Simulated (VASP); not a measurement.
# BeTe (F-43m) in VASP: notebook

Runs on BeTe. Level: LDA. Tasks: elastic constants.

All numbers are computed with VASP 6.6.1; they aren't measurements. Logs are shortened: lines on timing, memory, paths and dates and some standing lists are left out, and cuts for length are marked.

**1. The cell of the first run**

Symmetry: F-43m, No. 216, cubic system. The conventional cell has a = 5.388 Å, b = 5.388 Å, c = 5.388 Å, α = 90.00°, β = 90.00°, γ = 90.00°. Within 3.1 Å of Be (site symmetry -43m) lie 4 Te at 2.33 Å. Te (site symmetry -43m) has 4 Be at 2.33 Å within 3.1 Å.

**2. Elastic constants, LDA**

The input, INCAR:

```
PREC = Accurate ; ENCUT = 600
EDIFF = 1E-8 ; ISMEAR = 0
SIGMA = 0.01 ; LREAL = F
LASPH = T ; NELM = 60
ALGO = Normal ; ISIF = 3
LWAVE = F ; LCHARG = T
GGA = CA ; NBANDS = 11
IBRION = 6 ; NFREE = 2
POTIM = 0.015 ; NSW = 1
```

The input, KPOINTS:

```
regular mesh
0
Gamma
  8 8 8
```

The input, POSCAR:

```
BeTe
1.0
    0.0000000000      2.6938308687      2.6938308687
    2.6938308687      0.0000000000      2.6938308687
    2.6938308687      2.6938308687      0.0000000000
Be Te
1 1
Direct
    0.0000000000      0.0000000000      0.0000000000
    0.7500000000      0.7500000000      0.7500000000
```

Potentials or basis: VASP PAW LDA potentials, release 64 (Be, Te).

On the command line:

```sh
cat potpaw_LDA.64/Be/POTCAR potpaw_LDA.64/Te/POTCAR > POTCAR
mpirun -np 1 vasp_std > vasp.out
```

OUTCAR:

```text
PREC = Accurate
   ENCUT = 600
   EDIFF = 1E-8
   ISMEAR = 0
   LREAL = F
   LASPH = T
   NELM = 60
   ISIF = 3
   GGA = CA
   IBRION = 6
   NFREE = 2
   POTIM = 0.015
   NSW = 1

 ion  position               nearest neighbor table
   1  0.000  0.000  0.000-   2 2.33   2 2.33   2 2.33   2 2.33
   2  0.750  0.750  0.750-   1 2.33   1 2.33   1 2.33   1 2.33

  LATTYP: Found a face centered cubic cell.
 ALAT       =     5.3876617374

  Lattice vectors:

 A1 = (   0.0000000000,   2.6938308687,   2.6938308687)
 A2 = (   2.6938308687,   0.0000000000,   2.6938308687)
 A3 = (   2.6938308687,   2.6938308687,   0.0000000000)

Analysis of symmetry for initial positions (statically):
=====================================================================
 Subroutine PRICEL returns:
 Original cell was already a primitive cell.

 Routine SETGRP: Setting up the symmetry group for a
 face centered cubic supercell.

 Subroutine GETGRP returns: Found 24 space group operations
 (whereof 24 operations were pure point group operations)
 out of a pool of 48 trial point group operations.

The static configuration has the point symmetry T_d .

Analysis of symmetry for dynamics (positions and initial velocities):
=====================================================================
 Subroutine PRICEL returns:
 Original cell was already a primitive cell.

 Routine SETGRP: Setting up the symmetry group for a
 face centered cubic supercell.

 Subroutine GETGRP returns: Found 24 space group operations
 (whereof 24 operations were pure point group operations)
 out of a pool of 48 trial point group operations.

The dynamic configuration has the point symmetry T_d .

 Subroutine INISYM returns: Found 24 space group operations
 (whereof 24 operations are pure point group operations),
 and found     1 'primitive' translations

----------------------------------------------------------------------------------------

                                     Primitive cell

  volume of cell :      39.0968

  direct lattice vectors                    reciprocal lattice vectors
     0.000000000  2.693830869  2.693830869    -0.185609277  0.185609277  0.185609277
     2.693830869  0.000000000  2.693830869     0.185609277 -0.185609277  0.185609277
     2.693830869  2.693830869  0.000000000     0.185609277  0.185609277 -0.185609277

  length of vectors
     3.809652149  3.809652149  3.809652149     0.321484698  0.321484698  0.321484698

  position of ions in fractional coordinates (direct lattice)
     0.000000000  0.000000000  0.000000000
     0.750000000  0.750000000  0.750000000

  ion indices of the primitive-cell ions
   primitive index   ion index
                 1           1
                 2           2

----------------------------------------------------------------------------------------

 KPOINTS: regular mesh

Automatic generation of k-mesh.
 Grid dimensions read from file:
 generate k-points for:    8    8    8

 Generating k-lattice:

  Cartesian coordinates                     Fractional coordinates (reciprocal lattice)
    -0.023201160  0.023201160  0.023201160     0.125000000  0.000000000  0.000000000
     0.023201160 -0.023201160  0.023201160     0.000000000  0.125000000  0.000000000
     0.023201160  0.023201160 -0.023201160     0.000000000  0.000000000  0.125000000

  Length of vectors
     0.040185587  0.040185587  0.040185587

  Shift w.r.t. Gamma in fractional coordinates (k-lattice)
     0.000000000  0.000000000  0.000000000

 Subroutine IBZKPT returns following result:
 ===========================================

 Found     29 irreducible k-points:

 Following reciprocal coordinates:
            Coordinates               Weight
  0.000000  0.000000  0.000000      1.000000
  0.125000  0.000000  0.000000      8.000000
  0.250000  0.000000  0.000000      8.000000
  0.375000  0.000000  0.000000      8.000000
  0.500000  0.000000  0.000000      4.000000
  0.125000  0.125000  0.000000      6.000000
[... 16 lines left out ...]
  0.500000  0.250000  0.125000     48.000000
 -0.375000  0.250000  0.125000     24.000000
 [... further k-points ...]
   k-points           NKPTS =     29   k-points in BZ     NKDIM =     29   number of bands    NBANDS=     11
[... 40 lines left out ...]
  Thomas-Fermi vector in A             =   2.094351
   LORBIT       =      0    0 simple, 1 ext, 2 COOP (PROOUT), +10 PAW based schemes
   GGA     = CA    functional components
   LHFCALC =     F    Hartree Fock is set to
   AEXX    =    0.0000 exact exchange contribution
   IVDW    =     0    specifies the selected vdW correction
   LEPSILON=     F    determine dielectric tensor
   LRPA    =     F    only Hartree local field effects (RPA)
 finite differences with symmetry
 non-spin polarized calculation
 Gauss-broadening in eV      SIGMA  =   0.01
  energy-cutoff  :      600.00
  volume of cell :       39.10
 maximum number of plane-waves:      1323
   NGX = 15   NGY = 15   NGZ = 15

--------------------------------------- Ionic step        1  -------------------------------------------

 number of electron       8.0000000 magnetization

 Free energy of the ion-electron system (eV)
  ---------------------------------------------------
  ext. energy  EPLUGINS =         0.00000000
  ---------------------------------------------------
  free energy    TOTEN  =        -8.64291360 eV

  energy without entropy =       -8.64291360  energy(sigma->0) =       -8.64291360

------------------------ aborting loop because EDIFF is reached ----------------------------------------

  FORCE on cell =-STRESS in cart. coord.  units (eV):
  Direction    XX          YY          ZZ          XY          YZ          ZX
  --------------------------------------------------------------------------------------
  -------------------------------------------------------------------------------------
  Total        1.8027291      1.8027291      1.8027291      0.0000000     -0.0000000      0.0000000
  in kB       73.8754410     73.8754410     73.8754410      0.0000000     -0.0000000      0.0000000
  external PRESSURE =      73.8754410 kB  Pullay stress =       0.0000000 kB
[... 89 lines left out ...]
  FREE ENERGIE OF THE ION-ELECTRON SYSTEM (eV)
  ---------------------------------------------------
  free  energy   TOTEN  =        -8.6120891790 eV

  energy  without entropy=       -8.6120891790  energy(sigma->0) =       -8.61208918

[... ionic steps 4 to 14 ...]

--------------------------------------- Ionic step       15  -------------------------------------------

 number of electron       8.0000000 magnetization

------------------------ aborting loop because EDIFF is reached ----------------------------------------
[... 67 lines left out ...]
--------------------------------------- Ionic step       17  -------------------------------------------

 number of electron       8.0000000 magnetization

 Free energy of the ion-electron system (eV)
  ---------------------------------------------------
  ext. energy  EPLUGINS =         0.00000000
  ---------------------------------------------------
  free energy    TOTEN  =        -8.64187649 eV

  energy without entropy =       -8.64187649  energy(sigma->0) =       -8.64187649

 E-fermi :   6.6551     XC(G=0):  -9.7937

 val. band max:        6.5982164510   @ k =   0.0000   0.0000   0.0000
 cond. band min:       8.0726490390   @ k =   0.5000   0.5000   0.0000
 fundamental gap:      1.4744325880
 Fermi energy:         6.6550874573

 k-point     1 :       0.0000    0.0000    0.0000
  band No.  band energies     occupation
      1      -6.7238      2.00000
      2       6.4919      2.00000
      3       6.5462      2.00000
      4       6.5982      2.00000
      5       9.9620      0.00000
      6       9.9964      0.00000
      7      10.0333      0.00000
      8      11.2945      0.00000
      9      14.9240      0.00000
     10      17.0566      0.00000
     11      17.0568      0.00000
[... 309 lines left out ...]
 k-point    24 :      -0.3750    0.2500    0.1250
  band No.  band energies     occupation
      1      -4.7303      2.00000
      2       0.6176      2.00000
      3       3.1602      2.00000
      4       4.1973      2.00000
      5      10.5545      0.00000
      6      11.0876      0.00000
      7      13.5898      0.00000
      8      14.6401      0.00000
      9      15.2267      0.00000
     10      18.3349      0.00000
     11      18.8779      0.00000

 [... further k-points ...]

------------------------ aborting loop because EDIFF is reached ----------------------------------------

  FORCE on cell =-STRESS in cart. coord.  units (eV):
  Direction    XX          YY          ZZ          XY          YZ          ZX
  --------------------------------------------------------------------------------------
  -------------------------------------------------------------------------------------
  Total        1.8031154      1.8056913      1.8056913      0.0000000     -0.1234889      0.0000000
  in kB       73.8912713     73.9968318     73.9968318      0.0000000     -5.0605492      0.0000000
  external PRESSURE =      73.9616450 kB  Pullay stress =       0.0000000 kB
[... 17 lines left out ...]
  FREE ENERGIE OF THE ION-ELECTRON SYSTEM (eV)
  ---------------------------------------------------
  free  energy   TOTEN  =        -8.6418764896 eV

  energy  without entropy=       -8.6418764896  energy(sigma->0) =       -8.64187649

 INTERNAL STRAIN TENSORS FROM STRAINED CELLS
 ============================================

 INTERNAL STRAIN TENSOR FOR ION    1 for displacements in x,y,z  (eV/Angst):
          X           Y           Z          XY          YZ          ZX
  --------------------------------------------------------------------------------
  x    -0.00000     0.00000    -0.00000     0.00000    -8.24139    -0.00000
  y    -0.00000    -0.00000    -0.00000     0.00000     0.00000    -8.24134
  z    -0.00000    -0.00000    -0.00000    -8.24058    -0.00000     0.00000

 INTERNAL STRAIN TENSORS FROM DISPLACED ATOMS
 ============================================

 INTERNAL STRAIN TENSOR FOR ION    1 for displacements in x,y,z  (eV/Angst):
          X           Y           Z          XY          YZ          ZX
  --------------------------------------------------------------------------------
  x     0.00000    -0.00000    -0.00000     0.00000    -8.23474     0.00000
  y    -0.00000     0.00000    -0.00000     0.00000     0.00000    -8.23474
  z    -0.00000    -0.00000     0.00000    -8.23474     0.00000     0.00000

 INTERNAL STRAIN TENSOR FOR ION    2 for displacements in x,y,z  (eV/Angst):
          X           Y           Z          XY          YZ          ZX
  --------------------------------------------------------------------------------
  x    -0.00000     0.00000     0.00000     0.00000     8.23585     0.00000
  y     0.00000     0.00000     0.00000     0.00000     0.00000     8.23585
  z     0.00000     0.00000    -0.00000     8.23585     0.00000     0.00000

 Eigenvectors and eigenvalues of the dynamical matrix
 ----------------------------------------------------

   1 f  =   16.357731 THz   102.778656 2PiTHz  545.635178 cm-1    67.650110 meV
             X         Y         Z           dx          dy          dz
      0.000000  0.000000  0.000000     0.000000   -0.966447    0.000000
      4.040746  4.040746  4.040746     0.000000    0.256866    0.000000
[... 21 lines left out ...]
   6 f/i=    0.000178 THz     0.001121 2PiTHz    0.005952 cm-1     0.000738 meV
             X         Y         Z           dx          dy          dz
      0.000000  0.000000  0.000000    -0.238946    0.081763   -0.046903
      4.040746  4.040746  4.040746    -0.899023    0.307631   -0.176470

--------------------------------------------------------------------------------------------------------

 ELASTIC MODULI CONTR FROM IONIC RELAXATION (kBar)
 Direction    XX          YY          ZZ          XY          YZ          ZX
 --------------------------------------------------------------------------------
 XX          -0.0000     -0.0000      0.0000     -0.0000      0.0000     -0.0000
 YY          -0.0000     -0.0000     -0.0000     -0.0000     -0.0000     -0.0000
 ZZ           0.0000     -0.0000     -0.0000      0.0000     -0.0000     -0.0000
 XY          -0.0000     -0.0000      0.0000   -301.5357      0.0000      0.0000
 YZ           0.0000     -0.0000     -0.0000      0.0000   -301.5357      0.0000
 ZX          -0.0000     -0.0000     -0.0000      0.0000      0.0000   -301.5357
 --------------------------------------------------------------------------------

 TOTAL ELASTIC MODULI (kBar)
 Direction    XX          YY          ZZ          XY          YZ          ZX
 --------------------------------------------------------------------------------
 XX        1287.1656    623.1266    623.1266     -0.0000      0.0000     -0.0000
 YY         623.1266   1287.1656    623.1266     -0.0000     -0.0000     -0.0000
 ZZ         623.1266    623.1266   1287.1656     -0.0000     -0.0000     -0.0000
 XY          -0.0000     -0.0000     -0.0000    607.4683      0.0000     -0.0000
 YZ           0.0000     -0.0000     -0.0000      0.0000    607.4683     -0.0000
 ZX          -0.0000     -0.0000     -0.0000     -0.0000     -0.0000    607.4683
 --------------------------------------------------------------------------------
```

Run time: 3.5 min. Hardware: 1 thread of Intel Xeon 6975P-C (Granite Rapids), shared host; peak memory 0.28 GiB.

What came out:

```
Elastic constants C11, C12, C44                         : 136, 70, 61 GPa
Voigt bulk modulus                                      : 92 GPa
Highest phonon frequency at Γ, LO-TO splitting left out : 546 cm⁻¹
```

Phonon frequencies in cm⁻¹ (negative: imaginary):
```
              q point        frequencies
(0.000, 0.000, 0.000)  0 0 0 546 546 546
```

Elastic tensor in Voigt notation (GPa, in the Cartesian axes of the cell as first typed):
```
136  70  70   0   0   0
 70 136  70   0   0   0
 70  70 136   0   0   0
  0   0   0  61   0   0
  0   0   0   0  61   0
  0   0   0   0   0  61
```

Clamped-ion elastic tensor (GPa):
```
136  70  70   0   0   0
 70 136  70   0   0   0
 70  70 136   0   0   0
  0   0   0  91   0   0
  0   0   0   0  91   0
  0   0   0   0   0  91
```

On the elastic constants: the cell is under a pressure of 7.4 GPa, the mean of the first three numbers on OUTCAR's first "in kB" line. With IBRION = 6, VASP's tables follow a convention in which the nine constants of the upper-left block (C11, C12, …, C33) lack the cell's pressure, while stability, moduli and sound speeds follow from the slopes of stress against strain, which include it. So 7.4 GPa was added to those nine, and the others, such as C44, are unchanged. That makes C11 136 GPa in place of 129, and the Voigt bulk modulus 92 GPa in place of 84. The table in the OUTCAR excerpt is as VASP printed it.

Caveat: the cell is under stress, which shifts elastic constants; spin-orbit coupling is left out, which moves the levels of the heavy elements.

**3. Elastic constants, LDA**

This run uses another cell than the first one, of 20.26 Å³/atom, 1.036 times its volume.

The input, INCAR:

```
SYSTEM = BeTe
PREC = Accurate
ENCUT = 600
EDIFF = 1E-8
ISMEAR = 0
SIGMA = 0.01
LREAL = .False.
LASPH = .True.
NELM = 100
ALGO = Normal
ISIF = 3
LWAVE = .False.
LCHARG = .False.
IBRION = 6
NFREE = 2
POTIM = 0.015
NSW = 1
```

The input, KPOINTS:

```
Automatic mesh
0
Gamma
  8 8 8
  0 0 0
```

The input, POSCAR:

```
BeTe
1.0
    0.0000000000      2.7259429950      2.7259429950
    2.7259429950      0.0000000000      2.7259429950
    2.7259429950      2.7259429950      0.0000000000
Be Te
1 1
Direct
    0.0000000000      0.0000000000      0.0000000000
    0.7500000000      0.7500000000      0.7500000000
```

Potentials or basis: VASP PAW LDA potentials, release 64 (Be, Te).

On the command line:

```sh
cat potpaw_LDA.64/Be/POTCAR potpaw_LDA.64/Te/POTCAR > POTCAR
mpirun -np 1 vasp_std > vasp.out
```

Run time: 2.2 min. Hardware: 1 thread of Intel Xeon 6975P-C (Granite Rapids), shared host; peak memory 0.25 GiB.

It converged, with:

| Property | Result |
| --- | --- |
| Elastic constants C11, C12, C44 | 124, 59, 58 GPa |
| Voigt bulk modulus | 81 GPa |
| Highest phonon frequency at Γ, LO-TO splitting left out | 521 cm⁻¹ |

Phonon frequencies in cm⁻¹ (negative: imaginary):
| q point | frequencies |
| --- | --- |
| (0.000, 0.000, 0.000) | 0 0 0 521 521 521 |

Elastic tensor in Voigt notation (GPa, in the Cartesian axes of the cell as first typed):
```
124  59  59   0   0   0
 59 124  59   0   0   0
 59  59 124   0   0   0
  0   0   0  58   0   0
  0   0   0   0  58   0
  0   0   0   0   0  58
```

Clamped-ion elastic tensor (GPa):
```
124  59  59   0   0   0
 59 124  59   0   0   0
 59  59 124   0   0   0
  0   0   0  81   0   0
  0   0   0   0  81   0
  0   0   0   0   0  81
```

On the elastic constants: here the cell is under a pressure of 4.3 GPa, so 4.3 GPa was added to the nine constants of the upper-left block (C11, C12, …, C33). That makes C11 124 GPa in place of 120, and the Voigt bulk modulus 81 GPa in place of 76.

Caveat: the cell is under stress, which shifts elastic constants; spin-orbit coupling is left out, which moves the levels of the heavy elements.

**4. Elastic constants, LDA**

This run uses another cell than the first one, of 20.81 Å³/atom, 1.064 times its volume.

The input, INCAR:

```
SYSTEM = BeTe
PREC     = Accurate       ! precision mode
ENCUT    = 600            ! plane-wave cutoff, eV
EDIFF    = 1E-8           ! SCF threshold, eV
ISMEAR   = 0              ! smearing method
SIGMA    = 0.01           ! smearing width, eV
LREAL    = .False.        ! projectors in reciprocal space
LASPH    = .True.         ! aspherical terms in the spheres
NELM     = 100            ! most SCF steps
ALGO     = Normal         ! electronic algorithm
ISIF     = 3              ! what is computed and relaxed
LWAVE    = .False.        ! write WAVECAR
LCHARG   = .False.        ! write CHGCAR
NBANDS   = 11             ! bands
IBRION   = 6              ! ionic algorithm
NFREE    = 2            
POTIM    = 0.015          ! step
NSW      = 1              ! ionic steps
```

The input, KPOINTS:

```
regular mesh
0
Gamma
  8 8 8
  0 0 0
```

The input, POSCAR:

```
BeTe
1.0
    0.0000000000      2.7505456533      2.7505456533
    2.7505456533      0.0000000000      2.7505456533
    2.7505456533      2.7505456533      0.0000000000
Be Te
1 1
Direct
    0.0000000000      0.0000000000      0.0000000000
    0.7500000000      0.7500000000      0.7500000000
```

On the command line:

```sh
cat potpaw_LDA.64/Be/POTCAR potpaw_LDA.64/Te/POTCAR > POTCAR
mpirun -np 1 vasp_std > vasp.out
```

Wall time 2.7 min (1 thread of Intel Xeon 6975P-C (Granite Rapids), shared host); peak memory 0.27 GiB.

The run converged. Its results:

```yaml
Elastic_constants_C11_C12_C44: 115, 51, 56 GPa
Voigt_bulk_modulus: 73 GPa
Highest_phonon_frequency_at_Γ_LO-TO_splitting_left_out: 503 cm⁻¹
```

Phonon frequencies in cm⁻¹ (negative: imaginary):
```
              q point        frequencies
(0.000, 0.000, 0.000)  0 0 0 503 503 503
```

Elastic tensor in Voigt notation (GPa, in the Cartesian axes of the cell as first typed):
```
115  51  51   0   0   0
 51 115  51   0   0   0
 51  51 115   0   0   0
  0   0   0  56   0   0
  0   0   0   0  56   0
  0   0   0   0   0  56
```

Clamped-ion elastic tensor (GPa):
```
115  51  51   0   0   0
 51 115  51   0   0   0
 51  51 115   0   0   0
  0   0   0  75   0   0
  0   0   0   0  75   0
  0   0   0   0   0  75
```

On the elastic constants: here the cell is under a pressure of 2.3 GPa, so 2.3 GPa was added to the nine constants of the upper-left block (C11, C12, …, C33). That makes C11 115 GPa in place of 113, and the Voigt bulk modulus 73 GPa in place of 70.

Caveat: the cell is under stress, which shifts elastic constants; spin-orbit coupling is left out, which moves the levels of the heavy elements.
